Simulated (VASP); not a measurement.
# GaS (P6_3/mmc) in VASP: relaxation of cell and atoms with LDA

Aim: the relaxation of cell and atoms of GaS with LDA.

All numbers are computed with VASP 6.6.1; they aren't measurements. Logs are shortened: lines on timing, memory, paths and dates and some standing lists are left out, and cuts for length are marked.

## Step 1: The cell of the first run

It takes space group P6_3/mmc (No. 194, hexagonal). The conventional cell has a = 3.585 Å, b = 3.585 Å, c = 15.500 Å, α = 90.00°, β = 90.00°, γ = 120.00°. Ga (site symmetry 3m) has 3 S at 2.34 Å and 1 Ga at 2.48 Å within 3.1 Å. Within 3.1 Å of S (site symmetry 3m) lie 3 Ga at 2.34 Å.

## Step 2: Relaxation of cell and atoms, LDA

Input file INCAR:

```
SYSTEM = GaS
ALGO     = Normal         ! electronic algorithm
EDIFF    = 1E-7           ! SCF threshold, eV
EDIFFG   = -0.01          ! ionic threshold
ENCUT    = 500            ! plane-wave cutoff, eV
GGA      = CA             ! functional
GGA_COMPAT= .False.      
IBRION   = 2              ! ionic algorithm
ISIF     = 3              ! what is computed and relaxed
ISMEAR   = -1             ! smearing method
LASPH    = .True.         ! aspherical terms in the spheres
LCHARG   = .False.        ! write CHGCAR
LREAL    = .False.        ! projectors in reciprocal space
LWAVE    = .False.        ! write WAVECAR
NELM     = 120            ! most SCF steps
NELMIN   = 4            
NSW      = 80             ! ionic steps
PREC     = Accurate       ! precision mode
SIGMA    = 0.02           ! smearing width, eV
```

Input file KPOINTS:

```
k-points
0
Gamma
  12 12 2
  0 0 0
```

Input file POSCAR:

```
GaS
1.0
    3.5850000000      0.0000000000      0.0000000000
   -1.7925000000      3.1047010700      0.0000000000
    0.0000000000      0.0000000000     15.5000000000
Ga S
4 4
Direct
    0.3333333300      0.6666666700      0.1700000000
    0.6666666700      0.3333333300      0.6700000000
    0.3333333300      0.6666666700      0.3300000000
    0.6666666700      0.3333333300      0.8300000000
    0.3333333300      0.6666666700      0.6000000000
    0.6666666700      0.3333333300      0.1000000000
    0.3333333300      0.6666666700      0.9000000000
    0.6666666700      0.3333333300      0.4000000000
```

Potentials or basis: VASP PAW LDA potentials, release 64 (Ga_d, S).

The run is started by

```sh
$ cat potpaw_LDA.64/Ga_d/POTCAR potpaw_LDA.64/S/POTCAR > POTCAR
$ mpirun -np 1 vasp_std > vasp.out
```

OUTCAR:

```text
SYSTEM = GaS
   EDIFF = 1E-7
   EDIFFG = -0.01
   ENCUT = 500
   GGA = CA
   IBRION = 2
   ISIF = 3
   ISMEAR = -1
   LASPH = .True.
   LREAL = .False.
   NELM = 120
   NELMIN = 4
   NSW = 80
   PREC = Accurate

 ion  position               nearest neighbor table
   1  0.333  0.667  0.170-   6 2.34   6 2.34   6 2.34   3 2.48
   2  0.667  0.333  0.670-   5 2.34   5 2.34   5 2.34   4 2.48
   3  0.333  0.667  0.330-   8 2.34   8 2.34   8 2.34   1 2.48
   4  0.667  0.333  0.830-   7 2.34   7 2.34   7 2.34   2 2.48
   5  0.333  0.667  0.600-   2 2.34   2 2.34   2 2.34
   6  0.667  0.333  0.100-   1 2.34   1 2.34   1 2.34
   7  0.333  0.667  0.900-   4 2.34   4 2.34   4 2.34
   8  0.667  0.333  0.400-   3 2.34   3 2.34   3 2.34

  LATTYP: Found a hexagonal cell.
 ALAT       =     3.5850000000
 C/A-ratio  =     4.3235704324

  Lattice vectors:

 A1 = (   3.5850000000,   0.0000000000,   0.0000000000)
 A2 = (  -1.7925000000,   3.1047010700,   0.0000000000)
 A3 = (   0.0000000000,   0.0000000000,  15.5000000000)

Analysis of symmetry for initial positions (statically):
=====================================================================
 Subroutine PRICEL returns:
 Original cell was already a primitive cell.

 Routine SETGRP: Setting up the symmetry group for a
 hexagonal supercell.

 Subroutine GETGRP returns: Found 24 space group operations
 (whereof 12 operations were pure point group operations)
 out of a pool of 24 trial point group operations.

The static configuration has the point symmetry D_3d.
 The point group associated with its full space group is D_6h.

Analysis of symmetry for dynamics (positions and initial velocities):
=====================================================================
 Subroutine PRICEL returns:
 Original cell was already a primitive cell.

 Routine SETGRP: Setting up the symmetry group for a
 hexagonal supercell.

 Subroutine GETGRP returns: Found 24 space group operations
 (whereof 12 operations were pure point group operations)
 out of a pool of 24 trial point group operations.

The dynamic configuration has the point symmetry D_3d.
 The point group associated with its full space group is D_6h.

 Subroutine INISYM returns: Found 24 space group operations
 (whereof 12 operations are pure point group operations),
 and found     1 'primitive' translations

----------------------------------------------------------------------------------------

                                     Primitive cell

  volume of cell :     172.5205

  direct lattice vectors                    reciprocal lattice vectors
     3.585000000  0.000000000  0.000000000     0.278940028  0.161046100  0.000000000
    -1.792500000  3.104701070  0.000000000     0.000000000  0.322092201  0.000000000
     0.000000000  0.000000000 15.500000000     0.000000000  0.000000000  0.064516129

  length of vectors
     3.585000000  3.584999998 15.500000000     0.322092200  0.322092201  0.064516129

  position of ions in fractional coordinates (direct lattice)
     0.333333330  0.666666670  0.170000000
     0.666666670  0.333333330  0.670000000
     0.333333330  0.666666670  0.330000000
     0.666666670  0.333333330  0.830000000
     0.333333330  0.666666670  0.600000000
     0.666666670  0.333333330  0.100000000
     0.333333330  0.666666670  0.900000000
     0.666666670  0.333333330  0.400000000

  ion indices of the primitive-cell ions
   primitive index   ion index
                 1           1
                 2           2
                 3           3
                 4           4
                 5           5
                 6           6
                 7           7
                 8           8

----------------------------------------------------------------------------------------

 KPOINTS: k-points

Automatic generation of k-mesh.
 Grid dimensions read from file:
 generate k-points for:   12   12    2

 Generating k-lattice:

  Cartesian coordinates                     Fractional coordinates (reciprocal lattice)
     0.023245002  0.013420508  0.000000000     0.083333333  0.000000000  0.000000000
     0.000000000  0.026841017  0.000000000     0.000000000  0.083333333  0.000000000
     0.000000000  0.000000000  0.032258065     0.000000000  0.000000000  0.500000000

  Length of vectors
     0.026841017  0.026841017  0.032258065

  Shift w.r.t. Gamma in fractional coordinates (k-lattice)
     0.000000000  0.000000000  0.000000000

 Subroutine IBZKPT returns following result:
 ===========================================

 Found     38 irreducible k-points:

 Following reciprocal coordinates:
            Coordinates               Weight
  0.000000  0.000000  0.000000      1.000000
  0.083333  0.000000  0.000000      6.000000
  0.166667  0.000000  0.000000      6.000000
  0.250000 -0.000000  0.000000      6.000000
  0.333333  0.000000  0.000000      6.000000
  0.416667  0.000000  0.000000      6.000000
[... 16 lines left out ...]
  0.250000 -0.000000  0.500000      6.000000
  0.333333  0.000000  0.500000      6.000000
 [... further k-points ...]
   k-points           NKPTS =     38   k-points in BZ     NKDIM =     38   number of bands    NBANDS=     45
   number of dos      NEDOS =    301   number of ions     NIONS =      8
   total plane-waves  NPLWV =  94080
   dimension x,y,z NGX =    28 NGY =   28 NGZ =  120
   dimension x,y,z NGXF=    56 NGYF=   56 NGZF=  240
   ions per type =               4   4
   NGX,Y,Z   is equivalent  to a cutoff of  12.98, 12.98, 12.87 a.u.
   NGXF,Y,Z  is equivalent  to a cutoff of  25.97, 25.97, 25.74 a.u.
 SYSTEM =  GaS
   PREC   = accura    normal or accurate (medium, high low for compatibility)
   ISTART =      0    job   : 0-new  1-cont  2-samecut
   ICHARG =      2    charge: 1-file 2-atom 10-const
   ISPIN  =      1    spin polarized calculation?
   LNONCOLLINEAR =      F non collinear calculations
   LSORBIT =      F    spin-orbit coupling
   LASPH  =      T    aspherical Exc in radial PAW
   ENCUT  =  500.0 eV  36.75 Ry    6.06 a.u.   6.54  6.54 28.26*2*pi/ulx,y,z
   NELM   =    120;   NELMIN=  4; NELMDL= -5     # of ELM steps
   EDIFF  = 0.1E-06   stopping-criterion for ELM
   LREAL  =      F    real-space projection
   EDIFFG = -.1E-01   stopping-criterion for IOM
   NSW    =     80    number of steps for IOM
   IBRION =      2    ionic relax: 0-MD 1-quasi-New 2-CG
   NFREE  =      1    steps in history (QN), initial steepest desc. (CG)
   ISIF   =      3    stress and relaxation
   ISYM   =      2    0-nonsym 1-usesym 2-fastsym
   POTIM  = 0.5000    time-step for ionic-motion
   TEBEG  =    0.0;   TEEND  =   0.0 temperature during run
   PSTRESS=    0.0 pullay stress
   NELECT =      76.0000    total number of electrons
   NUPDOWN=      -1.0000    fix difference up-down
   EMIN   =  10.00;   EMAX   =-10.00  energy-range for DOS
   EFERMI =   0.00;   METHOD = LEGACY
   ISMEAR =    -1;   SIGMA  =   0.02  broadening in eV -4-tet -1-fermi 0-gaus
   EFERMI_NEDOS =   21; number of points for ismear=-14 and -15
   IALGO  =     38    algorithm
   IMIX   =      4    mixing-type and parameters
     AMIX     =   0.40;   BMIX     =  1.00
     AMIX_MAG =   1.60;   BMIX_MAG =  1.00
  volume/ion in A,a.u.               =      21.57       145.53
  Fermi-wavevector in a.u.,A,eV,Ry     =   1.245659  2.353954 21.111700  1.551666
  Thomas-Fermi vector in A             =   2.379871
   LORBIT       =      0    0 simple, 1 ext, 2 COOP (PROOUT), +10 PAW based schemes
   GGA     = CA    functional components
   LHFCALC =     F    Hartree Fock is set to
   AEXX    =    0.0000 exact exchange contribution
   IVDW    =     0    specifies the selected vdW correction
   LEPSILON=     F    determine dielectric tensor
   LRPA    =     F    only Hartree local field effects (RPA)
 conjugate gradient relaxation of ions
 non-spin polarized calculation
  energy-cutoff  :      500.00
  volume of cell :      172.52
 maximum number of plane-waves:      4437
 NGX is ok and might be reduce to    28

--------------------------------------- Ionic step        1  -------------------------------------------

 number of electron      76.0000014 magnetization

 Free energy of the ion-electron system (eV)
  ---------------------------------------------------
  ext. energy  EPLUGINS =         0.00000000
  ---------------------------------------------------
  free energy    TOTEN  =       -38.29442240 eV

  energy without entropy =      -38.29442240  energy(sigma->0) =      -38.29442240

 E-fermi :   4.2193     XC(G=0):  -9.8937

 val. band max:        3.7826183968   @ k =   0.0000   0.0000   0.0000
 cond. band min:       5.2150808395   @ k =   0.0000   0.0000   0.0000
 fundamental gap:      1.4324624428
 Fermi energy:         4.2192523048

 k-point     1 :       0.0000    0.0000    0.0000
  band No.  band energies     occupation
      1     -11.3133      2.00000
      2     -11.3112      2.00000
      3     -11.2007      2.00000
      4     -11.2007      2.00000
      5     -11.2005      2.00000
      6     -11.2005      2.00000
[... 1141 lines left out ...]
     44       8.0841      0.00000
     45       8.2896      0.00000

 [... further k-points ...]

------------------------ aborting loop because EDIFF is reached ----------------------------------------

  FORCE on cell =-STRESS in cart. coord.  units (eV):
  Direction    XX          YY          ZZ          XY          YZ          ZX
  --------------------------------------------------------------------------------------
  -------------------------------------------------------------------------------------
  Total       -2.9645703     -2.9645703     -3.5609052      0.0000000     -0.0000000      0.0000000
  in kB      -27.5316147    -27.5316147    -33.0697072      0.0000000     -0.0000000      0.0000000
  external PRESSURE =     -29.3776456 kB  Pullay stress =       0.0000000 kB
[... 237 lines left out ...]
  energy  without entropy=      -38.3713044921  energy(sigma->0) =      -38.37130449

--------------------------------------- Ionic step        7  -------------------------------------------

 number of electron      76.0000038 magnetization

 Free energy of the ion-electron system (eV)
  ---------------------------------------------------
  ext. energy  EPLUGINS =         0.00000000
  ---------------------------------------------------
  free energy    TOTEN  =       -38.37137197 eV

  energy without entropy =      -38.37137197  energy(sigma->0) =      -38.37137197

 E-fermi :   4.5933     XC(G=0): -10.0910

 val. band max:        4.2053904844   @ k =   0.0000   0.0000   0.0000
 cond. band min:       5.5967290201   @ k =   0.5000  -0.0000   0.0000
 fundamental gap:      1.3913385357
 Fermi energy:         4.5933382918

 k-point     1 :       0.0000    0.0000    0.0000
  band No.  band energies     occupation
      1     -10.9997      2.00000
      2     -10.9957      2.00000
      3     -10.8503      2.00000
      4     -10.8503      2.00000
      5     -10.8501      2.00000
      6     -10.8501      2.00000
[... 1141 lines left out ...]
     44       8.5933      0.00000
     45       8.7374      0.00000

 [... further k-points ...]

------------------------ aborting loop because EDIFF is reached ----------------------------------------

  FORCE on cell =-STRESS in cart. coord.  units (eV):
  Direction    XX          YY          ZZ          XY          YZ          ZX
  --------------------------------------------------------------------------------------
  -------------------------------------------------------------------------------------
  Total       -0.0131136     -0.0131136     -0.0252780     -0.0000000      0.0000000      0.0000000
  in kB       -0.1271468     -0.1271468     -0.2450902     -0.0000000      0.0000000      0.0000000
  external PRESSURE =      -0.1664613 kB  Pullay stress =       0.0000000 kB
[... 23 lines left out ...]
  FREE ENERGIE OF THE ION-ELECTRON SYSTEM (eV)
  ---------------------------------------------------
  free  energy   TOTEN  =       -38.3713719677 eV

  energy  without entropy=      -38.3713719677  energy(sigma->0) =      -38.37137197

 reached required accuracy - stopping structural energy minimisation
```

It took 45 min on 1 thread of Oxide Virtual Turin-like, shared host; peak memory 0.33 GiB.

Results:

| Property | Result |
| --- | --- |
| Free energy | -38.3714 eV |
| Relaxed volume | 20.66 Å³/atom |
| Relaxed cell | a = 3.537 Å, b = 3.537 Å, c = 15.255 Å, α = 90.00°, β = 90.00°, γ = 120.00° |
| Space group after relaxing (to 0.1 Å) | P6_3/mmc (No. 194) |
| Energy gained by relaxing | 9.6 meV/atom |
| Ionic steps | 7 |
| Pressure after relaxing | 0.0 GPa |
| Band gap on the k mesh | 1.39 eV (least direct gap 1.72 eV) |

Forces on the atoms (eV/Å):
```
Ga   0.000  0.000 -0.002
Ga   0.000  0.000 -0.002
Ga   0.000  0.000  0.002
Ga   0.000  0.000  0.002
S    0.000  0.000 -0.002
S    0.000  0.000 -0.002
S    0.000  0.000  0.002
S    0.000  0.000  0.002
```

Step by step:
| step | energy change (eV) | largest force (eV/Å) | pressure (GPa) | volume (Å³) |
| --- | --- | --- | --- | --- |
| 1 | 0.0000 | 0.2445 | -2.94 | 172.52 |
| 2 | -0.0574 | 0.2769 | 1.52 | 162.83 |
| 3 | -0.0714 | 0.2385 | 0.05 | 165.70 |
| 4 | -0.0762 | 0.0692 | -0.03 | 165.24 |
| 5 | -0.0766 | 0.0258 | -0.02 | 165.34 |
| 6 | -0.0769 | 0.0126 | -0.01 | 165.29 |
| 7 | -0.0769 | 0.0021 | -0.02 | 165.24 |

Final structure:
```
CELL_PARAMETERS angstrom
3.53660 0.00000 0.00000
-1.76830 3.06279 0.00000
0.00000 0.00000 15.25545
ATOMIC_POSITIONS crystal
Ga 0.33333 0.66667 0.17097
Ga 0.66667 0.33333 0.67097
Ga 0.33333 0.66667 0.32903
Ga 0.66667 0.33333 0.82903
S 0.33333 0.66667 0.60017
S 0.66667 0.33333 0.10017
S 0.33333 0.66667 0.89983
S 0.66667 0.33333 0.39983
```

A k mesh can miss the band edges. Zero-point motion and thermal expansion aren't in these numbers.
